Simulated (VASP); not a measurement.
# BaZrO3 (Pm-3m) in VASP: a series of runs, part 2 of 2

VASP 6.6.1.

**3. Single point, PBE**

This run uses another cell than the first one, of 15.10 Å³/atom.

Input file INCAR:

```
PREC = Accurate
ENCUT = 1340
EDIFF = 1E-6
ISMEAR = 0
SIGMA = 0.02
LREAL = F
LASPH = T
NELM = 120
ALGO = Normal
ISIF = 2
LWAVE = F
LCHARG = F
GGA = PE
NBANDS = 28
GGA_COMPAT = F
```

Input file KPOINTS:

```
regular mesh
0
Gamma
  6 6 6
```

Input file POSCAR:

```
BaZrO3
1.0
    4.2268118232      0.0000000000      0.0000000000
    0.0000000000      4.2268118232      0.0000000000
    0.0000000000      0.0000000000      4.2268118232
Ba Zr O
1 1 3
Direct
    0.0000000000      0.0000000000      0.0000000000
    0.5000000000      0.5000000000      0.5000000000
    0.5000000000      0.0000000000      0.5000000000
    0.5000000000      0.5000000000      0.0000000000
    0.0000000000      0.5000000000      0.5000000000
```

Potentials or basis: VASP PAW PBE potentials, release 64 (Ba_sv, Zr_sv, O_h).

Launch:

```console
> cat potpaw_PBE.64/Ba_sv/POTCAR potpaw_PBE.64/Zr_sv/POTCAR potpaw_PBE.64/O_h/POTCAR > POTCAR
> mpirun -np 1 vasp_std > vasp.out
```

OUTCAR:

```text
PREC = Accurate
   ENCUT = 1340
   EDIFF = 1E-6
   ISMEAR = 0
   LREAL = F
   LASPH = T
   NELM = 120
   ISIF = 2
   GGA = PE

 ion  position               nearest neighbor table
   1  0.000  0.000  0.000-   3 2.99   4 2.99   5 2.99   3 2.99   5 2.99   4 2.99   5 2.99   5 2.99
                             3 2.99   4 2.99   3 2.99   4 2.99   2 3.66   2 3.66   2 3.66   2 3.66
   2  0.500  0.500  0.500-   3 2.11   4 2.11   5 2.11   4 2.11   3 2.11   5 2.11   1 3.66   1 3.66
                             1 3.66   1 3.66   1 3.66   1 3.66   1 3.66   1 3.66
   3  0.500  0.000  0.500-   2 2.11   2 2.11   1 2.99   1 2.99   1 2.99   1 2.99
   4  0.500  0.500  0.000-   2 2.11   2 2.11   1 2.99   1 2.99   1 2.99   1 2.99
   5  0.000  0.500  0.500-   2 2.11   2 2.11   1 2.99   1 2.99   1 2.99   1 2.99

  LATTYP: Found a simple cubic cell.
 ALAT       =     4.2268118232

  Lattice vectors:

 A1 = (   4.2268118232,   0.0000000000,   0.0000000000)
 A2 = (   0.0000000000,   4.2268118232,   0.0000000000)
 A3 = (   0.0000000000,   0.0000000000,   4.2268118232)

Analysis of symmetry for initial positions (statically):
=====================================================================
[... 176 lines left out ...]
 cond. band min:       7.0502972960   @ k =   0.0000   0.0000   0.0000
 fundamental gap:      3.1383956694
 Fermi energy:         4.1103374163

 k-point     1 :       0.0000    0.0000    0.0000
  band No.  band energies     occupation
      1     -43.2615      2.00000
      2     -21.4775      2.00000
      3     -21.3892      2.00000
      4     -21.3892      2.00000
      5     -21.3892      2.00000
      6     -12.4105      2.00000
[... 609 lines left out ...]
     27      12.8933      0.00000
     28      12.8933      0.00000

------------------------ aborting loop because EDIFF is reached ----------------------------------------

  FORCE on cell =-STRESS in cart. coord.  units (eV):
  Direction    XX          YY          ZZ          XY          YZ          ZX
  --------------------------------------------------------------------------------------
  -------------------------------------------------------------------------------------
  Total        0.4036200      0.4036200      0.4036200      0.0000000      0.0000000     -0.0000000
  in kB        8.5633661      8.5633661      8.5633661      0.0000000      0.0000000     -0.0000000
  external PRESSURE =       8.5633661 kB  Pullay stress =       0.0000000 kB

 VOLUME and BASIS-vectors are now :
 -----------------------------------------------------------------------------
  energy-cutoff  :     1340.00
  volume of cell :       75.52
      direct lattice vectors                 reciprocal lattice vectors
     4.226811823  0.000000000  0.000000000     0.236584935  0.000000000  0.000000000
     0.000000000  4.226811823  0.000000000     0.000000000  0.236584935  0.000000000
     0.000000000  0.000000000  4.226811823     0.000000000  0.000000000  0.236584935

 POSITION                                       TOTAL-FORCE (eV/Angst)
 -----------------------------------------------------------------------------------
      0.00000      0.00000      0.00000         0.000000      0.000000      0.000000
      2.11341      2.11341      2.11341         0.000000      0.000000      0.000000
      2.11341      0.00000      2.11341         0.000000      0.000000      0.000000
      2.11341      2.11341      0.00000         0.000000      0.000000      0.000000
      0.00000      2.11341      2.11341         0.000000      0.000000      0.000000
 -----------------------------------------------------------------------------------
    total drift:                                0.000000     -0.000000      0.000000

  FREE ENERGIE OF THE ION-ELECTRON SYSTEM (eV)
  ---------------------------------------------------
  free  energy   TOTEN  =       -41.7477605583 eV

  energy  without entropy=      -41.7477605583  energy(sigma->0) =      -41.74776056
```

OSZICAR:

```text
N       E                     dE             d eps       ncg     rms          rms(c)
DAV:   1     0.528536492048E+03    0.52854E+03   -0.36220E+04  1120   0.292E+03
DAV:   2     0.155767376278E+02   -0.51296E+03   -0.49374E+03  1368   0.492E+02
DAV:   3    -0.467677393564E+02   -0.62344E+02   -0.61650E+02  1560   0.151E+02
DAV:   4    -0.493050023349E+02   -0.25373E+01   -0.25319E+01  1744   0.270E+01
DAV:   5    -0.493496748166E+02   -0.44672E-01   -0.44656E-01  1484   0.307E+00    0.278E+01
DAV:   6    -0.418130334538E+02    0.75366E+01   -0.38096E+01  1444   0.378E+01    0.121E+01
DAV:   7    -0.417684017013E+02    0.44632E-01   -0.32093E+00  1540   0.995E+00    0.755E+00
DAV:   8    -0.417520558062E+02    0.16346E-01   -0.46485E-01  1424   0.547E+00    0.929E-01
DAV:   9    -0.417455692738E+02    0.64865E-02   -0.81578E-02  1612   0.158E+00    0.576E-01
DAV:  10    -0.417480418519E+02   -0.24726E-02   -0.17244E-02  1600   0.113E+00    0.339E-01
DAV:  11    -0.417476536211E+02    0.38823E-03   -0.25394E-03  1460   0.417E-01    0.439E-02
DAV:  12    -0.417477533094E+02   -0.99688E-04   -0.32496E-04  1340   0.142E-01    0.301E-02
DAV:  13    -0.417477568558E+02   -0.35465E-05   -0.39091E-05  1744   0.430E-02    0.986E-03
DAV:  14    -0.417477606040E+02   -0.37482E-05   -0.19858E-05  1288   0.376E-02    0.286E-03
DAV:  15    -0.417477605583E+02    0.45741E-07   -0.41369E-07   796   0.498E-03
   1 F= -.41747761E+02 E0= -.41747761E+02  d E =-.276915E-46
```

Run time: 6.1 min. Hardware: 1 thread of AMD EPYC 7R43 (Zen 3), shared host; peak memory 0.42 GiB.

Results:

- Free energy: -41.7478 eV
- Pressure: 0.9 GPa
- Band gap on the k mesh: 3.14 eV (least direct gap 3.39 eV)

Caveat: spin-orbit coupling is left out, which moves the levels of the heavy elements.
